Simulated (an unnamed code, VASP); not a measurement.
## Ca: VASP beside the unnamed code

```
CELL_PARAMETERS angstrom
3.47953 0.00000 0.00000
0.00000 3.47953 0.00000
0.00000 0.00000 3.47953
ATOMIC_POSITIONS crystal
Ca 0.00000 0.00000 0.00000
```

Alike in both runs: functional r2SCAN; dispersion rVV10; k mesh 12 × 12 × 12; occupations fermi-dirac, width 0.1 eV; no spin polarisation.

The unnamed code relaxed the structure, and its values are those at the end. VASP's run is a single point on that final structure, the one shown.

|  | VASP | unnamed code |
| --- | --- | --- |
| version | VASP 6.6.1 | unnamed code |
| potentials or method | VASP PAW PBE potentials, release 64 (Ca_sv), cutoff 520 eV | plane waves, PAW |
| valence electrons in the cell | 10 | 10 |

```tsv
	VASP	unnamed code	unnamed code less VASP
pressure (GPa)	0.0	0.0	-0.03
```

VASP's potentials were made for PBE, not for r2SCAN.

Run times:

|  | VASP | unnamed code |
| --- | --- | --- |
| wall time | not given | 42 s |
| run on | 1 core | 1 thread |
| processor | Intel Xeon 6975P-C (Granite Rapids) | Arm Neoverse V2 |
| launch command | `mpirun -np 1 vasp_std > vasp.out` | not recorded |

Each run was timed once on a shared host, so it is rough. The unnamed code's time covers its whole relaxation, of 12 steps. The unnamed code was a development build. These times show the scale of the cost.
